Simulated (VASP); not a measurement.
# Zn3Se2S: single point with PBE

Zn3Se2S:

```
CELL_PARAMETERS angstrom
5.97127 -3.44503 0.00000
5.97127 3.44503 0.00000
0.00000 0.00000 6.52746
ATOMIC_POSITIONS crystal
Zn 0.16631 0.51215 0.49965
Zn 0.84450 0.15550 0.51656
Zn 0.48785 0.83369 0.49965
Zn 0.51215 0.16631 0.99965
Zn 0.15550 0.84450 0.01656
Zn 0.83369 0.48785 0.99965
Se 0.16679 0.50344 0.87950
Se 0.49656 0.83321 0.87950
Se 0.50344 0.16679 0.37950
Se 0.83321 0.49656 0.37950
S 0.83746 0.16254 0.88014
S 0.16254 0.83746 0.38014
```

```json
{
  "Program": "VASP 6.6.1",
  "Task": "single point",
  "Functional": "PBE",
  "Potentials or basis": "VASP PAW PBE potentials, release 64 (Zn, Se, S)",
  "Cutoff": "520 eV",
  "k mesh": "4 × 4 × 4",
  "Occupations": "gaussian, width 0.1 eV",
  "Spin": "no spin polarisation",
  "Dipole correction": "no",
  "Further INCAR settings": "ALGO = Normal; EDIFF = 1e-06; NBANDS = 66"
}
```

* Pressure: 0.2 GPa
* Largest force: 0.006 eV/Å
* Band gap on the k mesh: 1.47 eV

Forces in eV/Å, atoms in the order of the input:
```
Zn   0.001  0.001 -0.006
Zn   0.000 -0.002  0.002
Zn  -0.001  0.001 -0.006
Zn   0.001 -0.001 -0.006
Zn   0.000  0.002  0.002
Zn  -0.001 -0.001 -0.006
Se  -0.002 -0.001  0.006
Se   0.002 -0.001  0.006
Se  -0.002  0.001  0.006
Se   0.002  0.001  0.006
S    0.000  0.001 -0.003
S    0.000 -0.001 -0.003
```

Levels at points of the mesh, in eV from the valence-band top:
```
           k point  band 52  band 53  band 54  band 55  band 56  band 57
(0.00, 0.00, 0.00)    -0.08    -0.01     0.00     1.47     2.52     4.08
(0.50, 0.00, 0.00)    -0.80    -0.73    -0.67     3.28     3.70     3.79
(0.50, 0.50, 0.00)    -0.89    -0.65    -0.58     3.26     3.69     3.77
(0.00, 0.00, 0.50)    -0.45    -0.43    -0.43     2.96     2.96     3.90
(0.50, 0.00, 0.50)    -1.35    -1.25    -1.25     3.10     3.10     4.14
(0.50, 0.50, 0.50)    -1.35    -1.26    -1.26     3.09     3.09     4.13
```

It took 15 min on 1 thread of Intel(R) Xeon(R) Platinum 8259CL CPU @ 2.50GHz (Skylake/Cascade Lake) (shared host), peak memory 0.55 GiB.
